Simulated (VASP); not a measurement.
CdH2, 3 atoms in the cell. The structure is cubic, space group Fm-3m (No. 225). The conventional cell has a = 5.054 Å, b = 5.054 Å, c = 5.054 Å, α = 90.00°, β = 90.00°, γ = 90.00°. Within 2.9 Å of Cd (site symmetry m-3m) lie 8 H at 2.19 Å. H (site symmetry -43m) has 4 Cd at 2.19 Å and 6 H at 2.53 Å within 2.9 Å. 

```yaml
Program: VASP 6.6.1
Task: single point
Functional: HSE06
Potentials_or_basis: VASP PAW PBE potentials, release 64 (Cd, H)
Cutoff: 400 eV
k_mesh: 4 × 4 × 4
Occupations: fermi-dirac, width 0.02 eV
Spin: no spin polarisation
Dipole_correction: no
Grid_for_exact_exchange_PRECFOCK: Normal
Further_INCAR_settings: ALGO = Normal; EDIFF = 1e-06; NBANDS = 14
Share_of_exact_exchange: 0.25
Screening_parameter: 0.2079 1/Å
```

Potentials or basis: VASP PAW PBE potentials, release 64 (Cd, H).

Launch:

```sh
$ cat potpaw_PBE.64/Cd/POTCAR potpaw_PBE.64/H/POTCAR > POTCAR
$ cp INCAR.step1 INCAR
$ mpirun -np 1 vasp_std > vasp.out
$ cp INCAR.step2 INCAR
$ mpirun -np 1 vasp_std > vasp.out
```

Hardware: 1 thread of Intel Xeon 8481C, on a shared host.

How long does it take, and how much memory?

Run time: 110 s on 1 thread of Intel Xeon 8481C (shared host), peak memory 0.24 GiB. Counts: k points 8.
